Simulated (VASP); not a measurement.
Set up this calculation in VASP 6.6.1, as the native input.

```
Task                   : single point
Functional             : r2SCAN
Potentials or basis    : VASP PAW PBE potentials, release 64 (Al, Ni)
Cutoff                 : 520 eV
k mesh                 : 10 × 10 × 10
Occupations            : gaussian, width 0.1 eV
Spin                   : no spin polarisation
Dipole correction      : no
Further INCAR settings : ALGO = Normal; EDIFF = 1e-06; NBANDS = 24
```

The system is AlNi3.

```xyz
4
Lattice="0.0092 2.8087 2.8015 2.8035 0.0061 2.8045 2.8106 2.8188 -0.0009" Properties=species:S:1:pos:R:3 pbc="T T T"
Al    2.6902    2.8142    2.7841
Ni    1.2622    1.3255    1.2546
Ni   -0.0204    0.2328    0.0420
Ni    4.2806    4.4350    4.1856
```

This cell differs from its parent crystal: atoms moved at random and the cell strained at random.

These files were run (other wordings do the same):

POSCAR

```
AlNi3
1.0
    0.0091803197      2.8086990902      2.8014686452
    2.8035150590      0.0061289969      2.8045199680
    2.8105818206      2.8188171747     -0.0009377647
Al Ni
1 3
Direct
    0.5179937806      0.4754529908      0.4812022906
    0.2347094222      0.2129657574      0.2359009799
    0.0527018359     -0.0376585175      0.0301498793
    0.7728995969      0.7206613382      0.8016672262
```

INCAR.step1

```
SYSTEM = AlNi3
PREC = Accurate ; ENCUT = 520
ISMEAR = 0 ; SIGMA = 0.1
LREAL = .False. ; LASPH = .True.
NELM = 80 ; NBANDS = 24
GGA = PE ; ALGO = Normal
EDIFF = 1E-4 ; LWAVE = .True.
LCHARG = .False.
```

INCAR.step2

```
SYSTEM = AlNi3
PREC = Accurate ; ENCUT = 520
EDIFF = 1E-6 ; ISMEAR = 0
SIGMA = 0.1 ; LREAL = .False.
LASPH = .True. ; NELM = 80
ALGO = Normal ; ISIF = 2
LWAVE = .False. ; LCHARG = .False.
METAGGA = R2SCAN ; LMIXTAU = .True.
NBANDS = 24 ; ISTART = 1
```

KPOINTS

```
Automatic mesh
0
Gamma
  10 10 10
  0 0 0
```

Potentials or basis: VASP PAW PBE potentials, release 64 (Al, Ni).

Launch:

```sh
$ cat potpaw_PBE.64/Al/POTCAR potpaw_PBE.64/Ni/POTCAR > POTCAR
$ cp INCAR.step1 INCAR
$ mpirun -np 1 vasp_std > vasp.out
$ cp INCAR.step2 INCAR
$ mpirun -np 1 vasp_std > vasp.out
```

It gave:

```
Pressure               : 8.9 GPa
Largest force          : 3.737 eV/Å
Band gap on the k mesh : zero (an odd number of electrons rules out a gap without spin polarisation)
```

Caveat: the cell differs from its parent crystal (atoms moved at random and the cell strained at random); the cell stands under pressure; the PAW data sets were made with another functional, which shifts forces and pressure a little.

Wall time 31 min on 1 thread of Intel(R) Xeon(R) Platinum 8375C CPU @ 2.90GHz (Ice Lake) (shared host), peak memory 0.54 GiB.
